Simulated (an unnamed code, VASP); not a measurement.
One calculation of ReBr2, two programs

```xyz
3
Lattice="0.0000 3.1526 3.1526 3.1526 0.0000 3.1526 3.1526 3.1526 0.0000" Properties=species:S:1:pos:R:3 pbc="T T T"
Re    0.0000    0.0000    0.0000
Br    1.5763    1.5763    1.5763
Br    4.7289    4.7289    4.7289
```

Alike in both runs: functional PBE; k mesh 4 × 4 × 4; occupations gaussian, width 0.1 eV; collinear spin.

The unnamed code relaxed the structure, and its values are those at the end. VASP's run is a single point on that final structure, the one shown.

|  | VASP | unnamed code |
| --- | --- | --- |
| version | VASP 6.6.1 | unnamed code |
| potentials or method | VASP PAW PBE potentials, release 64 (Re, Br) | scalar-relativistic, plane waves, PAW |
| plane-wave cutoff (eV) | 520 | 420 |
| valence electrons in the cell | 21 | 29 |

```tsv
	VASP	unnamed code	unnamed code less VASP
gap on the k mesh at the Fermi level (eV)	none	none	-
pressure (GPa)	-0.1	-0.2	-0.10
net moment per atom (μB)	0.24	0.25	+0.011
size of the moment on the site where the two differ most (μB)	0.62	0.57	-0.054
```

Site moments also hang on the region over which each program counts them. A gap of «none» marks a metal or a gap that the smearing closes. VASP's potentials hold 21 valence electrons a cell and the unnamed code's 29, so a difference there can come from the potentials and not from the codes.

The k mesh is coarse, so the values compare programs but aren't converged. Spin-orbit coupling is off throughout.

How long it took:

- unnamed code: 11 s of wall time on 1 thread of an Arm Neoverse V1, started by `dft run input.yaml --threads 1 --pin off --max-ram 2560MiB --backend cpu --events-out ev --progress --plain --runs-dir out`.

Each run was timed once on a shared host, so it is rough. The unnamed code's time covers its whole relaxation, of 4 steps. The unnamed code was a development build.
